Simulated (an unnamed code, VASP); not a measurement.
## Bi3S in VASP and in the unnamed code

INCAR

```
ALGO = Normal ; EDIFF = 1E-6
EDIFFG = -0.04 ; ENCUT = 600
GGA = PE ; IBRION = 2
ISIF = 3 ; ISMEAR = 0
LASPH = T ; LCHARG = F
LREAL = F ; LWAVE = F
NELM = 60 ; NSW = 90
PREC = Accurate ; SIGMA = 0.1
```

Contents of KPOINTS:

```
k-points
0
Gamma
  6 6 2
```

File POSCAR:

```
Bi3S
1.0
    3.8231699800      0.0000000000      0.0000000000
   -1.9115849900      3.3109623300      0.0000000000
    0.0000000000      0.0000000000     12.2995750400
Bi S
3 1
Direct
    0.6666666700      0.3333333300      0.0000000000
    0.0000000000      0.0000000000      0.7425651000
    0.0000000000      0.0000000000      0.2574349000
    0.6666666700      0.3333333300      0.5000000000
```

Input for the unnamed code:

```yaml
crystal:
  lattice:
    - [3.82316998, 0.0, 0.0]
    - [-1.91158499, 3.31096233, 0.0]
    - [0.0, 0.0, 12.29957504]
  atoms:
    - { symbol: Bi, position: [0.66666667, 0.33333333, 0.0] }
    - { symbol: Bi, position: [0.0, 0.0, 0.7425651] }
    - { symbol: Bi, position: [0.0, 0.0, 0.2574349] }
    - { symbol: S, position: [0.66666667, 0.33333333, 0.5] }
basis:
  ecutwfc: 420
kpoints:
  mp_grid: { grid: [6, 6, 2] }
hamiltonian:
  xc: pbe
scf:
  occupations: { method: gaussian, width: 0.1 }
  lower_state_search: "off"
output:
  forces: true
  stress: true
  eigenvalues: true
relax:
  adjacent_minimum: "off"
  f_tol: 0.04
  max_steps: 70
  cell: { stress_tol: 0.4 }
```

Change from the starting cell: species swapped into the LiMg3 type (P-6m2, No. 187).

Alike in both runs: task relaxation of cell and atoms; functional PBE; k mesh 6 × 6 × 2; occupations gaussian, width 0.1 eV; no spin polarisation.

|  | VASP | unnamed code |
| --- | --- | --- |
| version | VASP 6.6.1 | unnamed code |
| potentials or method | VASP PAW PBE potentials, release 64 (Bi_d, S), cutoff 600 eV | scalar-relativistic, plane waves, PAW |
| valence electrons in the cell | 51 | 51 |

```tsv
	VASP	unnamed code	unnamed code less VASP
gap on the k mesh at the Fermi level, each at its own relaxed structure (eV)	none	none	-
relaxed volume (Å³/atom)	28.17	28.21	+0.034
relaxed cell length with the largest relative difference (Å)	10.153	10.161	+0.0079
```

A gap of «none» marks a metal or a gap that the smearing closes.

Spin-orbit coupling is off throughout. Noted on VASP's run: the volume moved by over 15 %.

Run times:

- unnamed code: 94 s of wall time on 1 thread of an AMD EPYC (Zen 3), started by `dft run input.yaml --threads 1 --pin off --max-ram 2560MiB --backend cpu --events-out ev --progress --plain --runs-dir out`.

Each run was timed once on a host shared with other jobs, which can slow it. The unnamed code's time covers its whole relaxation, of 8 steps. The unnamed code was a development build.
